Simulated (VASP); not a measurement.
# CdS (Fm-3m) in VASP: notebook

The runs below take CdS through elastic constants, density of states, with revPBE, PBE+D3(BJ).

Everything below comes from runs of VASP 6.6.1. Logs are shortened: lines on timing, memory, paths and dates and some standing lists are left out, and cuts for length are marked.

## 1. The cell of the first run

It takes space group Fm-3m (No. 225, cubic). The conventional cell has a = 5.112 Å, b = 5.112 Å, c = 5.112 Å, α = 90.00°, β = 90.00°, γ = 90.00°. Cd (site symmetry m-3m) has 6 S at 2.56 Å within 3.4 Å. S (site symmetry m-3m) has 6 Cd at 2.56 Å within 3.4 Å.

## 2. Elastic constants, revPBE (volume scaled by 0.8)

INCAR reads:

```
PREC = Accurate ; ENCUT = 600
EDIFF = 1E-8 ; ISMEAR = -1
SIGMA = 0.05 ; LREAL = False
LASPH = True ; NELM = 80
ALGO = Normal ; ISIF = 3
LWAVE = False ; LCHARG = False
GGA = RE ; NBANDS = 16
IBRION = 6 ; NFREE = 2
POTIM = 0.015 ; NSW = 1
```

KPOINTS reads:

```
regular mesh
0
Gamma
  7 7 7
```

POSCAR reads:

```
CdS
1.0
    0.0000000000      2.5558853213      2.5558853213
    2.5558853213      0.0000000000      2.5558853213
    2.5558853213      2.5558853213      0.0000000000
Cd S
1 1
Direct
    0.0000000000      0.0000000000      0.0000000000
    0.5000000000      0.5000000000      0.5000000000
```

Potentials or basis: VASP PAW PBE potentials, release 64 (Cd, S).

Command:

```sh
cat potpaw_PBE.64/Cd/POTCAR potpaw_PBE.64/S/POTCAR > POTCAR
mpirun -np 1 vasp_std > vasp.out
```

OUTCAR:

```text
PREC = Accurate
   ENCUT = 600
   EDIFF = 1E-8
   ISMEAR = -1
   LREAL = False
   LASPH = True
   NELM = 80
   ISIF = 3
   GGA = RE
   IBRION = 6
   NFREE = 2
   POTIM = 0.015
   NSW = 1

 ion  position               nearest neighbor table
   1  0.000  0.000  0.000-   2 2.56   2 2.56   2 2.56   2 2.56   2 2.56   2 2.56
   2  0.500  0.500  0.500-   1 2.56   1 2.56   1 2.56   1 2.56   1 2.56   1 2.56

  LATTYP: Found a face centered cubic cell.
 ALAT       =     5.1117706426

  Lattice vectors:

 A1 = (   0.0000000000,   2.5558853213,   2.5558853213)
 A2 = (   2.5558853213,   0.0000000000,   2.5558853213)
 A3 = (   2.5558853213,   2.5558853213,   0.0000000000)

Analysis of symmetry for initial positions (statically):
=====================================================================
 Subroutine PRICEL returns:
 Original cell was already a primitive cell.

 Routine SETGRP: Setting up the symmetry group for a
 face centered cubic supercell.

 Subroutine GETGRP returns: Found 48 space group operations
[... 9 lines left out ...]

 Routine SETGRP: Setting up the symmetry group for a
 face centered cubic supercell.

 Subroutine GETGRP returns: Found 48 space group operations
[... 11 lines left out ...]
                                     Primitive cell

  volume of cell :      33.3929

  direct lattice vectors                    reciprocal lattice vectors
     0.000000000  2.555885321  2.555885321    -0.195626930  0.195626930  0.195626930
     2.555885321  0.000000000  2.555885321     0.195626930 -0.195626930  0.195626930
     2.555885321  2.555885321  0.000000000     0.195626930  0.195626930 -0.195626930

  length of vectors
     3.614567685  3.614567685  3.614567685     0.338835783  0.338835783  0.338835783

  position of ions in fractional coordinates (direct lattice)
     0.000000000  0.000000000  0.000000000
     0.500000000  0.500000000  0.500000000

  ion indices of the primitive-cell ions
   primitive index   ion index
                 1           1
                 2           2

----------------------------------------------------------------------------------------

 KPOINTS: regular mesh

Automatic generation of k-mesh.
 Grid dimensions read from file:
 generate k-points for:    7    7    7

 Generating k-lattice:

  Cartesian coordinates                     Fractional coordinates (reciprocal lattice)
    -0.027946704  0.027946704  0.027946704     0.142857143  0.000000000  0.000000000
     0.027946704 -0.027946704  0.027946704     0.000000000  0.142857143  0.000000000
     0.027946704  0.027946704 -0.027946704     0.000000000  0.000000000  0.142857143

  Length of vectors
     0.048405112  0.048405112  0.048405112

  Shift w.r.t. Gamma in fractional coordinates (k-lattice)
     0.000000000  0.000000000  0.000000000

 Subroutine IBZKPT returns following result:
 ===========================================

 Found     20 irreducible k-points:

 Following reciprocal coordinates:
            Coordinates               Weight
  0.000000  0.000000  0.000000      1.000000
  0.142857  0.000000  0.000000      8.000000
  0.285714  0.000000  0.000000      8.000000
  0.428571  0.000000  0.000000      8.000000
  0.142857  0.142857  0.000000      6.000000
  0.285714  0.142857  0.000000     24.000000
[... 12 lines left out ...]
 -0.428571  0.428571  0.142857     24.000000
 -0.285714  0.428571  0.142857     24.000000
[... 58 lines left out ...]

 number of electron      17.9999998 magnetization

 Free energy of the ion-electron system (eV)
  ---------------------------------------------------
  ext. energy  EPLUGINS =         0.00000000
  ---------------------------------------------------
  free energy    TOTEN  =        -4.57089852 eV

  energy without entropy =       -4.57061318  energy(sigma->0) =       -4.57075585

------------------------ aborting loop because EDIFF is reached ----------------------------------------

  FORCE on cell =-STRESS in cart. coord.  units (eV):
  Direction    XX          YY          ZZ          XY          YZ          ZX
  --------------------------------------------------------------------------------------
  -------------------------------------------------------------------------------------
  Total        6.1420646      6.1420646      6.1420646     -0.0000000      0.0000000      0.0000000
  in kB      294.6937170    294.6937170    294.6937170     -0.0000000      0.0000000      0.0000000
  external PRESSURE =     294.6937170 kB  Pullay stress =       0.0000000 kB
[... 89 lines left out ...]
  FREE ENERGIE OF THE ION-ELECTRON SYSTEM (eV)
  ---------------------------------------------------
  free  energy   TOTEN  =        -4.4701603364 eV

  energy  without entropy=       -4.4697650004  energy(sigma->0) =       -4.46996267

[... ionic steps 4 to 14 ...]

--------------------------------------- Ionic step       15  -------------------------------------------

 number of electron      18.0000000 magnetization

------------------------ aborting loop because EDIFF is reached ----------------------------------------
[... 67 lines left out ...]
--------------------------------------- Ionic step       17  -------------------------------------------

 number of electron      17.9999998 magnetization

 Free energy of the ion-electron system (eV)
  ---------------------------------------------------
  ext. energy  EPLUGINS =         0.00000000
  ---------------------------------------------------
  free energy    TOTEN  =        -4.57023692 eV

  energy without entropy =       -4.56995312  energy(sigma->0) =       -4.57009502

 E-fermi :   5.5573     XC(G=0): -11.3548

 val. band max:        5.2574313511   @ k =   0.0000  -0.2857   0.1429
 cond. band min:       5.7739518592   @ k =   0.4286   0.4286   0.0000
 fundamental gap:      0.5165205081
 Fermi energy:         5.5573208051

 k-point     1 :       0.0000    0.0000    0.0000
  band No.  band energies     occupation
      1      -9.2171      2.00000
      2      -2.9922      2.00000
      3      -2.9912      2.00000
      4      -2.9896      2.00000
      5      -2.9896      2.00000
      6      -2.9893      2.00000
[... 433 lines left out ...]
      3      -3.4736      2.00000
      4      -3.3013      2.00000
      5      -2.6308      2.00000
      6      -2.5807      2.00000
[... 8 lines left out ...]
     15      18.1745      0.00000
     16      20.0033      0.00000

 [... further k-points ...]
[... 5 lines left out ...]
  --------------------------------------------------------------------------------------
  -------------------------------------------------------------------------------------
  Total        6.1521747      6.1409294      6.1409294      0.0000000      0.0000000      0.0000000
  in kB      295.1787931    294.6392481    294.6392481      0.0000000      0.0000000      0.0000000
  external PRESSURE =     294.8190964 kB  Pullay stress =       0.0000000 kB
[... 17 lines left out ...]
  FREE ENERGIE OF THE ION-ELECTRON SYSTEM (eV)
  ---------------------------------------------------
  free  energy   TOTEN  =        -4.5702369177 eV

  energy  without entropy=       -4.5699531208  energy(sigma->0) =       -4.57009502

 INTERNAL STRAIN TENSORS FROM STRAINED CELLS
 ============================================

 INTERNAL STRAIN TENSOR FOR ION    1 for displacements in x,y,z  (eV/Angst):
          X           Y           Z          XY          YZ          ZX
  --------------------------------------------------------------------------------
  x     0.00000     0.00000     0.00000    -0.00000    -0.00000    -0.00000
  y    -0.00000     0.00000     0.00000    -0.00000    -0.00000     0.00000
  z     0.00000    -0.00000     0.00000     0.00000    -0.00000     0.00000

 INTERNAL STRAIN TENSORS FROM DISPLACED ATOMS
 ============================================

 INTERNAL STRAIN TENSOR FOR ION    1 for displacements in x,y,z  (eV/Angst):
          X           Y           Z          XY          YZ          ZX
  --------------------------------------------------------------------------------
  x     0.00000     0.00000     0.00000     0.00000     0.00000     0.00000
  y     0.00000     0.00000     0.00000     0.00000     0.00000     0.00000
  z     0.00000     0.00000     0.00000     0.00000     0.00000     0.00000

 INTERNAL STRAIN TENSOR FOR ION    2 for displacements in x,y,z  (eV/Angst):
          X           Y           Z          XY          YZ          ZX
  --------------------------------------------------------------------------------
  x     0.00000     0.00000     0.00000     0.00000     0.00000     0.00000
  y     0.00000     0.00000     0.00000     0.00000     0.00000     0.00000
  z     0.00000     0.00000     0.00000     0.00000     0.00000     0.00000

 Eigenvectors and eigenvalues of the dynamical matrix
 ----------------------------------------------------

   1 f  =    7.588322 THz    47.678831 2PiTHz  253.119164 cm-1    31.382762 meV
             X         Y         Z           dx          dy          dz
      0.000000  0.000000  0.000000     0.000000    0.000000   -0.470911
      2.555885  2.555885  2.555885     0.000000    0.000000    0.882181
[... 21 lines left out ...]
   6 f/i=    0.001720 THz     0.010810 2PiTHz    0.057388 cm-1     0.007115 meV
             X         Y         Z           dx          dy          dz
      0.000000  0.000000  0.000000    -0.858707    0.123814    0.159798
      2.555885  2.555885  2.555885    -0.458380    0.066092    0.085300

--------------------------------------------------------------------------------------------------------

 ELASTIC MODULI CONTR FROM IONIC RELAXATION (kBar)
 Direction    XX          YY          ZZ          XY          YZ          ZX
 --------------------------------------------------------------------------------
 XX           0.0000      0.0000      0.0000      0.0000      0.0000      0.0000
 YY           0.0000      0.0000      0.0000      0.0000      0.0000      0.0000
 ZZ           0.0000      0.0000      0.0000      0.0000      0.0000      0.0000
 XY           0.0000      0.0000      0.0000      0.0000      0.0000      0.0000
 YZ           0.0000      0.0000      0.0000      0.0000      0.0000      0.0000
 ZX           0.0000      0.0000      0.0000      0.0000      0.0000      0.0000
 --------------------------------------------------------------------------------

 TOTAL ELASTIC MODULI (kBar)
 Direction    XX          YY          ZZ          XY          YZ          ZX
 --------------------------------------------------------------------------------
 XX        3218.6138    776.3340    776.3340      0.0000      0.0000     -0.0000
 YY         776.3340   3218.6138    776.3340      0.0000      0.0000      0.0000
 ZZ         776.3340    776.3340   3218.6138      0.0000      0.0000     -0.0000
 XY           0.0000      0.0000      0.0000    312.3337     -0.0000      0.0000
 YZ           0.0000      0.0000      0.0000     -0.0000    312.3337      0.0000
 ZX          -0.0000      0.0000     -0.0000      0.0000      0.0000    312.3337
 --------------------------------------------------------------------------------
```

It took 10 min on 1 thread of Intel Xeon Platinum 8259CL at 2.50GHz (Skylake/Cascade Lake), shared host; peak memory 0.26 GiB.

Results:

```
Elastic constants C11, C12, C44                         : 351, 107, 31 GPa
Voigt bulk modulus                                      : 189 GPa
Highest phonon frequency at Γ, LO-TO splitting left out : 253 cm⁻¹
```

Phonon frequencies in cm⁻¹ (negative: imaginary):
| q point | frequencies |
| --- | --- |
| (0.000, 0.000, 0.000) | 0 0 0 253 253 253 |

Elastic tensor in Voigt notation (GPa, in the Cartesian axes of the cell as first typed):
```
351 107 107   0   0   0
107 351 107   0   0   0
107 107 351   0   0   0
  0   0   0  31   0   0
  0   0   0   0  31   0
  0   0   0   0   0  31
```

Clamped-ion elastic tensor (GPa):
```
351 107 107   0   0   0
107 351 107   0   0   0
107 107 351   0   0   0
  0   0   0  31   0   0
  0   0   0   0  31   0
  0   0   0   0   0  31
```

Pressure term: the cell is under a pressure of 29.5 GPa, the mean of the first three numbers on the first "in kB" line of OUTCAR. By convention, VASP's IBRION = 6 tables give the curvature of the energy in logarithmic strain, while the moduli and stability follow from the slopes of stress against strain. In a stressed cell the two differ by the pressure in the nine constants of the upper-left block (C11, C12, …, C33). So 29.5 GPa was added to those nine, and the others, such as C44, are unchanged. That makes C11 351 GPa in place of 322, and the Voigt bulk modulus 189 GPa in place of 159. The table in the OUTCAR excerpt is as VASP printed it.

Caveat: the cell differs from its parent crystal (volume scaled by 0.8); the cell is under stress, which shifts elastic constants; the PAW data sets were made with another functional, which shifts forces and pressure a little.

## 3. Density of states, PBE+D3(BJ)

This run uses another cell than the first one, of 20.87 Å³/atom, 1.250 times its volume.

POSCAR reads:

```
CdS
1.0
    0.0000000000      2.7532440000      2.7532440000
    2.7532440000      0.0000000000      2.7532440000
    2.7532440000      2.7532440000      0.0000000000
Cd S
1 1
Direct
    0.0000000000      0.0000000000      0.0000000000
    0.5000000000      0.5000000000      0.5000000000
```

INCAR.step1 reads:

```
SYSTEM = CdS
PREC = Accurate
ENCUT = 400
EDIFF = 1E-6
ISMEAR = -1
SIGMA = 0.02
LREAL = .FALSE.
LASPH = .TRUE.
NELM = 120
ALGO = Normal
ISIF = 2
LWAVE = .FALSE.
LCHARG = .TRUE.
GGA = PE
IVDW = 12
NBANDS = 16
GGA_COMPAT = .FALSE.
NEDOS = 2001
LORBIT = 11
```

KPOINTS.step1 reads:

```
regular mesh
0
G
  8 8 8
  0 0 0
```

INCAR.step2 reads:

```
SYSTEM = CdS
PREC = Accurate
ENCUT = 400
EDIFF = 1E-6
ISMEAR = -5
SIGMA = 0.02
LREAL = .FALSE.
LASPH = .TRUE.
NELM = 120
ALGO = Normal
ISIF = 2
LWAVE = .FALSE.
LCHARG = .FALSE.
GGA = PE
IVDW = 12
LORBIT = 11
NBANDS = 16
NEDOS = 1001
ICHARG = 11
GGA_COMPAT = .FALSE.
```

KPOINTS.step2 reads:

```
regular mesh
0
G
  12 12 12
  0 0 0
```

Potentials or basis: VASP PAW PBE potentials, release 64 (Cd, S).

Command:

```sh
cat potpaw_PBE.64/Cd/POTCAR potpaw_PBE.64/S/POTCAR > POTCAR
cp INCAR.step1 INCAR
cp KPOINTS.step1 KPOINTS
mpirun -np 1 vasp_std > vasp.out
cp INCAR.step2 INCAR
cp KPOINTS.step2 KPOINTS
mpirun -np 1 vasp_std > vasp.out
```

Run time: 37 s. Hardware: 1 thread of Intel Xeon 8259CL, shared host; peak memory 0.17 GiB.

Results (log left out):

| Item | Value |
| --- | --- |
| Valence electrons inside the program's atomic spheres | Cd 10.19; S 3.70 |
| Dispersion energy per atom | -0.373 eV |

Levels at points of the mesh, in eV from the valence-band top:
| k point | band 5 | band 6 | band 7 | band 8 | band 9 | band 10 | band 11 | band 12 | band 13 | band 14 |
| --- | --- | --- | --- | --- | --- | --- | --- | --- | --- | --- |
| (0.00, 0.00, 0.00) | -7.57 | -7.57 | -0.70 | -0.70 | -0.70 | 0.82 | 9.23 | 9.23 | 9.23 | 11.31 |
| (0.50, 0.00, 0.00) | -7.38 | -7.38 | -4.76 | -0.01 | -0.01 | 3.53 | 5.92 | 5.92 | 6.65 | 12.20 |
| (0.50, 0.50, 0.00) | -7.32 | -6.68 | -4.11 | -2.06 | -2.06 | 0.25 | 6.07 | 9.73 | 11.12 | 11.12 |
